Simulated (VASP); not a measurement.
# BaTiO3 (P4mm) in VASP: single point with PBE+U

Aim: the single point of BaTiO3 with PBE+U.

All numbers are computed with VASP 6.6.1; they aren't measurements. Logs are shortened: lines on timing, memory, paths and dates and some standing lists are left out, and cuts for length are marked.

### 1 The cell of the first run

Symmetry: P4mm, No. 99, tetragonal system. The conventional cell has a = 3.996 Å, b = 3.996 Å, c = 4.034 Å, α = 90.00°, β = 90.00°, γ = 90.00°. Within 3.7 Å of Ba (site symmetry 4mm) lie 12 O at 2.81 to 2.87 Å and 8 Ti at 3.45 to 3.50 Å. Ti (site symmetry 4mm) has 6 O at 1.90 to 2.13 Å within 2.5 Å. Within 2.5 Å of O (site symmetry 4mm) lie 2 Ti at 1.90 to 2.13 Å. Within 2.6 Å of O (site symmetry 2mm) lie 2 Ti at 2.00 Å.

### 2 Single point, PBE+U (12.88 Å³/atom)

File INCAR:

```
ALGO = Normal
EDIFF = 1E-6
ENCUT = 520
GGA = PE
ISIF = 2
ISMEAR = 0
LASPH = T
LCHARG = F
LDAU = T
LDAUJ = 0 0 0
LDAUL = -1 2 -1
LDAUPRINT = 1
LDAUTYPE = 2
LDAUU = 0 4 0
LMAXMIX = 4
LREAL = F
LWAVE = F
NBANDS = 28
NELM = 150
PREC = Accurate
SIGMA = 0.02
```

File KPOINTS:

```
k-points
0
Gamma
  8 8 8
```

File POSCAR:

```
BaTiO3
1.0
    3.9955607694      0.0000000000      0.0000000000
    0.0000000000      3.9955607694      0.0000000000
    0.0000000000      0.0000000000      4.0343644345
Ba Ti O
1 1 3
Direct
    0.0000000000      0.0000000000      0.0021538982
    0.5000000000      0.5000000000      0.4920583609
    0.5000000000      0.5000000000      0.0208814649
    0.5000000000      0.0000000000      0.5139531381
    0.0000000000      0.5000000000      0.5139531381
```

Potentials or basis: VASP PAW PBE potentials, release 64 (Ba_sv, Ti_sv, O).

Launch:

```bash
$ cat potpaw_PBE.64/Ba_sv/POTCAR potpaw_PBE.64/Ti_sv/POTCAR potpaw_PBE.64/O/POTCAR > POTCAR
$ mpirun -np 1 vasp_std > vasp.out
```

OUTCAR:

```text
EDIFF = 1E-6
   ENCUT = 520
   GGA = PE
   ISIF = 2
   ISMEAR = 0
   LASPH = T
   LREAL = F
   NELM = 150
   PREC = Accurate

 ion  position               nearest neighbor table
   1  0.000  0.000  0.002-   4 2.81   5 2.81   5 2.81   4 2.81   3 2.83   3 2.83   3 2.83   3 2.83
                             4 2.87   5 2.87   5 2.87   4 2.87   2 3.45   2 3.45   2 3.45   2 3.45
   2  0.500  0.500  0.492-   3 1.90   4 2.00   5 2.00   4 2.00   5 2.00   3 2.13   1 3.45   1 3.45
                             1 3.45   1 3.45   1 3.50   1 3.50   1 3.50   1 3.50
   3  0.500  0.500  0.021-   2 1.90   2 2.13   1 2.83   1 2.83   1 2.83   1 2.83
   4  0.500  0.000  0.514-   2 2.00   2 2.00   1 2.81   1 2.81   1 2.87   1 2.87
   5  0.000  0.500  0.514-   2 2.00   2 2.00   1 2.81   1 2.81   1 2.87   1 2.87

  LATTYP: Found a simple tetragonal cell.
 ALAT       =     3.9955607694
 C/A-ratio  =     1.0097116944

  Lattice vectors:

 A1 = (   3.9955607694,   0.0000000000,   0.0000000000)
 A2 = (   0.0000000000,   3.9955607694,   0.0000000000)
 A3 = (   0.0000000000,   0.0000000000,   4.0343644345)

Analysis of symmetry for initial positions (statically):
=====================================================================
 Subroutine PRICEL returns:
 Original cell was already a primitive cell.

 Routine SETGRP: Setting up the symmetry group for a
 simple tetragonal supercell.

 Subroutine GETGRP returns: Found  8 space group operations
 (whereof  8 operations were pure point group operations)
 out of a pool of 16 trial point group operations.

The static configuration has the point symmetry C_4v.

Analysis of symmetry for dynamics (positions and initial velocities):
=====================================================================
 Subroutine PRICEL returns:
 Original cell was already a primitive cell.

 Routine SETGRP: Setting up the symmetry group for a
 simple tetragonal supercell.

 Subroutine GETGRP returns: Found  8 space group operations
 (whereof  8 operations were pure point group operations)
 out of a pool of 16 trial point group operations.

The dynamic configuration has the point symmetry C_4v.

 Subroutine INISYM returns: Found  8 space group operations
 (whereof  8 operations are pure point group operations),
 and found     1 'primitive' translations

----------------------------------------------------------------------------------------

                                     Primitive cell

  volume of cell :      64.4066

  direct lattice vectors                    reciprocal lattice vectors
     3.995560769  0.000000000  0.000000000     0.250277760  0.000000000  0.000000000
     0.000000000  3.995560769  0.000000000     0.000000000  0.250277760  0.000000000
     0.000000000  0.000000000  4.034364434     0.000000000  0.000000000  0.247870517

  length of vectors
     3.995560769  3.995560769  4.034364434     0.250277760  0.250277760  0.247870517

  position of ions in fractional coordinates (direct lattice)
     0.000000000  0.000000000  0.002153898
     0.500000000  0.500000000  0.492058361
     0.500000000  0.500000000  0.020881465
     0.500000000  0.000000000  0.513953138
     0.000000000  0.500000000  0.513953138

  ion indices of the primitive-cell ions
   primitive index   ion index
                 1           1
                 2           2
                 3           3
                 4           4
                 5           5

----------------------------------------------------------------------------------------

 KPOINTS: k-points

Automatic generation of k-mesh.
 Grid dimensions read from file:
 generate k-points for:    8    8    8

 Generating k-lattice:

  Cartesian coordinates                     Fractional coordinates (reciprocal lattice)
[... 55 lines left out ...]
   LNONCOLLINEAR =      F non collinear calculations
   LSORBIT =      F    spin-orbit coupling
   LASPH  =      T    aspherical Exc in radial PAW
   ENCUT  =  520.0 eV  38.22 Ry    6.18 a.u.   7.43  7.43  7.50*2*pi/ulx,y,z
   NELM   =    150;   NELMIN=  2; NELMDL= -5     # of ELM steps
   EDIFF  = 0.1E-05   stopping-criterion for ELM
   LREAL  =      F    real-space projection
   EDIFFG = 0.1E-04   stopping-criterion for IOM
   NSW    =      0    number of steps for IOM
   IBRION =     -1    ionic relax: 0-MD 1-quasi-New 2-CG
   NFREE  =      0    steps in history (QN), initial steepest desc. (CG)
   ISIF   =      2    stress and relaxation
   ISYM   =      2    0-nonsym 1-usesym 2-fastsym
   POTIM  = 0.5000    time-step for ionic-motion
   TEBEG  =    0.0;   TEEND  =   0.0 temperature during run
   PSTRESS=    0.0 pullay stress
   NELECT =      40.0000    total number of electrons
   NUPDOWN=      -1.0000    fix difference up-down
   EMIN   =  10.00;   EMAX   =-10.00  energy-range for DOS
   EFERMI =   0.00;   METHOD = LEGACY
   ISMEAR =     0;   SIGMA  =   0.02  broadening in eV -4-tet -1-fermi 0-gaus
   EFERMI_NEDOS =   21; number of points for ismear=-14 and -15
   IALGO  =     38    algorithm
   IMIX   =      4    mixing-type and parameters
     AMIX     =   0.40;   BMIX     =  1.00
     AMIX_MAG =   1.60;   BMIX_MAG =  1.00
  volume/ion in A,a.u.               =      12.88        86.93
  Fermi-wavevector in a.u.,A,eV,Ry     =   1.396748  2.639470 26.543662  1.950904
  Thomas-Fermi vector in A             =   2.520072
   LORBIT       =      0    0 simple, 1 ext, 2 COOP (PROOUT), +10 PAW based schemes
 LDA+U is selected, type is set to LDAUTYPE =  2
   angular momentum for each species LDAUL =    -1    2   -1
   U (eV)           for each species LDAUU =   0.0  4.0  0.0
   J (eV)           for each species LDAUJ =   0.0  0.0  0.0
   GGA     = PE    functional components
   LHFCALC =     F    Hartree Fock is set to
   AEXX    =    0.0000 exact exchange contribution
   IVDW    =     0    specifies the selected vdW correction
   LEPSILON=     F    determine dielectric tensor
   LRPA    =     F    only Hartree local field effects (RPA)
 non-spin polarized calculation
 Gauss-broadening in eV      SIGMA  =   0.02
  energy-cutoff  :      520.00
  volume of cell :       64.41
 maximum number of plane-waves:      1763
 NGX is ok and might be reduce to    30

atom =   2  type =  2  l = 2

 onsite density matrix

spin component  1

  0.1031 -0.0000 -0.0000 -0.0000 -0.0000
 -0.0000  0.1075 -0.0000 -0.0000 -0.0000
 -0.0000 -0.0000  0.2417 -0.0000  0.0000
 -0.0000 -0.0000 -0.0000  0.1075 -0.0000
 -0.0000 -0.0000  0.0000 -0.0000  0.2368

spin component  2

  0.1031 -0.0000 -0.0000 -0.0000 -0.0000
 -0.0000  0.1075 -0.0000 -0.0000 -0.0000
 -0.0000 -0.0000  0.2417 -0.0000  0.0000
 -0.0000 -0.0000 -0.0000  0.1075 -0.0000
 -0.0000 -0.0000  0.0000 -0.0000  0.2368

 occupancies and eigenvectors

  o =  0.1031  v =  1.0000  0.0000  0.0000  0.0000  0.0000  0.0000  0.0000  0.0000  0.0000  0.0000      0.0000  0.0000  0.0000  0.0000  0.0000  0.0000  0.0000  0.0000  0.0000  0.0000
  o =  0.1031  v =  0.0000  0.0000  0.0000  0.0000  0.0000  1.0000  0.0000  0.0000  0.0000  0.0000      0.0000  0.0000  0.0000  0.0000  0.0000  0.0000  0.0000  0.0000  0.0000  0.0000
  o =  0.1075  v =  0.0000 -0.0055 -0.0000 -1.0000 -0.0000  0.0000  0.0000  0.0000  0.0000  0.0000      0.0000  0.0000  0.0000  0.0000  0.0000  0.0000  0.0000  0.0000  0.0000  0.0000
  o =  0.1075  v =  0.0000  1.0000 -0.0000 -0.0055  0.0000  0.0000  0.0000  0.0000  0.0000  0.0000      0.0000  0.0000  0.0000  0.0000  0.0000  0.0000  0.0000  0.0000  0.0000  0.0000
  o =  0.1075  v =  0.0000  0.0000  0.0000  0.0000  0.0000  0.0000 -0.0055 -0.0000 -1.0000 -0.0000      0.0000  0.0000  0.0000  0.0000  0.0000  0.0000  0.0000  0.0000  0.0000  0.0000
  o =  0.1075  v =  0.0000  0.0000  0.0000  0.0000  0.0000  0.0000  1.0000 -0.0000 -0.0055  0.0000      0.0000  0.0000  0.0000  0.0000  0.0000  0.0000  0.0000  0.0000  0.0000  0.0000
  o =  0.2368  v =  0.0000  0.0000  0.0000  0.0000  0.0000  0.0000 -0.0000  0.0000 -0.0000  1.0000      0.0000  0.0000  0.0000  0.0000  0.0000  0.0000  0.0000  0.0000  0.0000  0.0000
  o =  0.2368  v =  0.0000 -0.0000  0.0000 -0.0000  1.0000  0.0000  0.0000  0.0000  0.0000  0.0000      0.0000  0.0000  0.0000  0.0000  0.0000  0.0000  0.0000  0.0000  0.0000  0.0000
  o =  0.2417  v =  0.0000  0.0000  0.0000  0.0000  0.0000  0.0000 -0.0000 -1.0000 -0.0000  0.0000      0.0000  0.0000  0.0000  0.0000  0.0000  0.0000  0.0000  0.0000  0.0000  0.0000
  o =  0.2417  v =  0.0000 -0.0000 -1.0000 -0.0000  0.0000  0.0000  0.0000  0.0000  0.0000  0.0000      0.0000  0.0000  0.0000  0.0000  0.0000  0.0000  0.0000  0.0000  0.0000  0.0000

 number of electron      39.9999978 magnetization

 Free energy of the ion-electron system (eV)
  ---------------------------------------------------
  ext. energy  EPLUGINS =         0.00000000
  ---------------------------------------------------
  free energy    TOTEN  =       -37.28491808 eV

  energy without entropy =      -37.28491808  energy(sigma->0) =      -37.28491808

 E-fermi :   4.0871     XC(G=0): -11.2394

 val. band max:        3.9795767600   @ k =   0.5000   0.5000   0.5000
 cond. band min:       6.2196752029   @ k =   0.0000   0.0000   0.0000
 fundamental gap:      2.2400984430
 Fermi energy:         4.0870635286

 k-point     1 :       0.0000    0.0000    0.0000
  band No.  band energies     occupation
      1     -53.7324      2.00000
      2     -29.9191      2.00000
      3     -29.8933      2.00000
      4     -29.8933      2.00000
      5     -20.9032      2.00000
      6     -13.0051      2.00000
[... 733 lines left out ...]
     27      11.8220      0.00000
     28      12.6725      0.00000

 [... further k-points ...]

------------------------ aborting loop because EDIFF is reached ----------------------------------------

  FORCE on cell =-STRESS in cart. coord.  units (eV):
  Direction    XX          YY          ZZ          XY          YZ          ZX
  --------------------------------------------------------------------------------------
  -------------------------------------------------------------------------------------
  Total        2.8476410      2.8476410      2.8766650      0.0000000      0.0000000      0.0000000
  in kB       70.8378239     70.8378239     71.5598240      0.0000000      0.0000000      0.0000000
  external PRESSURE =      71.0784906 kB  Pullay stress =       0.0000000 kB

 VOLUME and BASIS-vectors are now :
 -----------------------------------------------------------------------------
  energy-cutoff  :      520.00
  volume of cell :       64.41
      direct lattice vectors                 reciprocal lattice vectors
     3.995560769  0.000000000  0.000000000     0.250277760  0.000000000  0.000000000
     0.000000000  3.995560769  0.000000000     0.000000000  0.250277760  0.000000000
     0.000000000  0.000000000  4.034364434     0.000000000  0.000000000  0.247870517

 POSITION                                       TOTAL-FORCE (eV/Angst)
 -----------------------------------------------------------------------------------
      0.00000      0.00000      0.00869        -0.000000     -0.000000      0.021929
      1.99778      1.99778      1.98514         0.000000      0.000000      0.358524
      1.99778      1.99778      0.08424         0.000000     -0.000000     -0.366314
      1.99778      0.00000      2.07347         0.000000     -0.000000     -0.007070
      0.00000      1.99778      2.07347        -0.000000     -0.000000     -0.007070
 -----------------------------------------------------------------------------------
    total drift:                                0.000000      0.000000      0.000206

  FREE ENERGIE OF THE ION-ELECTRON SYSTEM (eV)
  ---------------------------------------------------
  free  energy   TOTEN  =       -37.2849180753 eV

  energy  without entropy=      -37.2849180753  energy(sigma->0) =      -37.28491808
```

Run time: 54 s. Hardware: 1 thread of Intel Xeon 6975P-C (Granite Rapids), shared host; peak memory 0.26 GiB.

What came out:

| Property | Result |
| --- | --- |
| Free energy | -37.2849 eV |
| Pressure | 7.1 GPa |
| Largest force | 0.366 eV/Å |
| Band gap on the k mesh | 2.24 eV (least direct gap 2.55 eV) |

Forces on the atoms (eV/Å):
```
Ba   0.000  0.000  0.022
Ti   0.000  0.000  0.359
O    0.000  0.000 -0.366
O    0.000  0.000 -0.007
O    0.000  0.000 -0.007
```

Eigenvalues of the final occupation matrices:
| site | spin | trace | eigenvalues |
| --- | --- | --- | --- |
| site 2 d | 1 | 0.80 | 0.10 0.11 0.11 0.24 0.24 |
| site 2 d | 2 | 0.80 | 0.10 0.11 0.11 0.24 0.24 |

Caveat: the cell stands under pressure; spin-orbit coupling is left out, which moves the levels of the heavy elements. A k mesh can miss the band edges.
